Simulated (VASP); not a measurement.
Te2Mo, 6 atoms in the cell. Symmetry: P6_3/mmc, No. 194, hexagonal system. Conventional cell: a = 3.497 Å, b = 3.497 Å, c = 13.685 Å, α = 90.00°, β = 90.00°, γ = 120.00°. Within 3.8 Å of Te (site symmetry 3m) lie 3 Mo at 2.72 Å and 10 Te at 3.50 to 3.79 Å. Mo (site symmetry -6m2) has 6 Te at 2.72 Å and 6 Mo at 3.50 Å within 3.6 Å. 

- Program: VASP 6.6.1
- Task: single point
- Functional: PBE
- Dispersion: D3(BJ)
- Potentials or basis: VASP PAW PBE potentials, release 64 (Te, Mo_sv)
- Cutoff: 500 eV
- k mesh: 6 × 6 × 2
- Occupations: gaussian, width 0.02 eV
- Spin: no spin polarisation
- Dipole correction: no
- Further INCAR settings: ALGO = Normal; EDIFF = 1e-06; NBANDS = 35

Potentials or basis: VASP PAW PBE potentials, release 64 (Te, Mo_sv).

The run is started by

```console
$ cat potpaw_PBE.64/Te/POTCAR potpaw_PBE.64/Mo_sv/POTCAR > POTCAR
$ mpirun -np 1 vasp_std > vasp.out
```

Hardware: 1 thread of Intel Xeon 8481C, with other jobs on the host.

How long does it take, and how much memory?

Wall time 91 s on 1 thread of Intel Xeon 8481C, on a shared host, peak memory 0.29 GiB. Counts: scf iterations 16, k points 14.
